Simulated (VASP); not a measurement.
TePb:

```
Pb Te
1.0
     4.00229    0.00000    0.00000
     0.00000    4.00229    0.00000
     0.00000    0.00000    4.00229
Pb Te
1 1
Cartesian
  0.0000 0.0000 0.0000
  2.0011 2.0011 2.0011
```

Base run:

| Property | Result |
| --- | --- |
| Program | VASP 6.6.1 |
| Functional | PBEsol |
| Potentials or basis | VASP PAW PBE potentials, release 64 (Pb_d, Te) |
| Cutoff | 520 eV |
| k mesh | 5 × 5 × 5 |
| Occupations | fermi-dirac, width 0.05 eV |
| Spin | non-collinear spin, zero start, spin-orbit coupling |
| Starting moments | [[0.0, 0.0, 0.0], [0.0, 0.0, 0.0]] μB |

Its results: pressure -2.6 GPa; net moment 0.00 μB per cell.

Task: The run is repeated on the same cell with these changes: functional from PBEsol to PBE; cutoff from 520 eV to 500 eV. What comes out?

Result: Pressure 0.0 GPa; net moment 0.00 μB per cell.

PBE binds less tightly than PBEsol, so the same cell stands under more pressure.

Caveats: the PAW data sets were made with another functional, which shifts forces and pressure a little (at least some runs).

Cost: of two timed runs behind this (inputs of 2 atoms), the shorter took 21 s of wall time and the longer 43 s, on one MPI rank of Intel Xeon 6975P-C (Granite Rapids) or Intel Xeon Platinum 8259CL (Skylake/Cascade Lake). The hosts were shared with other jobs.
